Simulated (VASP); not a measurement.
AlPt2:

```
Al Pt
1.0
     0.00000    3.02428    3.02428
     3.02428    0.00000    3.02428
     3.02428    3.02428    0.00000
Al Pt
1 2
Direct
  0.00000 0.00000 0.00000
  0.25000 0.25000 0.25000
  0.75000 0.75000 0.75000
```

The cell was generated, and may not be a known phase.

| Quantity | Value |
| --- | --- |
| Program | VASP 6.6.1 |
| Task | relaxation of cell and atoms |
| Functional | PBE |
| Potentials or basis | VASP PAW PBE potentials, release 64 (Al, Pt) |
| Cutoff | 500 eV |
| k mesh | 6 × 6 × 6 |
| Occupations | gaussian, width 0.1 eV |
| Spin | no spin polarisation |

At the start: pressure -14.9 GPa; volume 18.44 Å³/atom.

Question: How do energy, volume and symmetry change on relaxing?

Answer: Over 4 steps the energy falls by 106.5 meV/atom and the volume is 16.43 Å³/atom (-10.9 %); space group Fm-3m (No. 225, to 0.1 Å) before and after.

Step by step:
```csv
step,energy change (eV),largest force (eV/Å),pressure (GPa),volume (Å³)
1,0.0000,0.0000,-14.92,55.32
2,0.3056,0.0000,35.13,42.68
3,-0.3191,0.0000,-0.70,49.44
4,-0.3195,0.0000,-0.14,49.28
```

Final structure:
```
CELL_PARAMETERS angstrom
0.00000 2.90989 2.90989
2.90989 0.00000 2.90989
2.90989 2.90989 0.00000
ATOMIC_POSITIONS crystal
Al 0.00000 0.00000 0.00000
Pt 0.25000 0.25000 0.25000
Pt 0.75000 0.75000 0.75000
```

Cost: the PBE cell relaxation behind this (3 atoms in its input) took 30 s (wall time) on one MPI rank of Intel Xeon 8481C. Command: `mpirun -np 1 vasp_std > vasp.out`. The host was shared, so the time is rough.
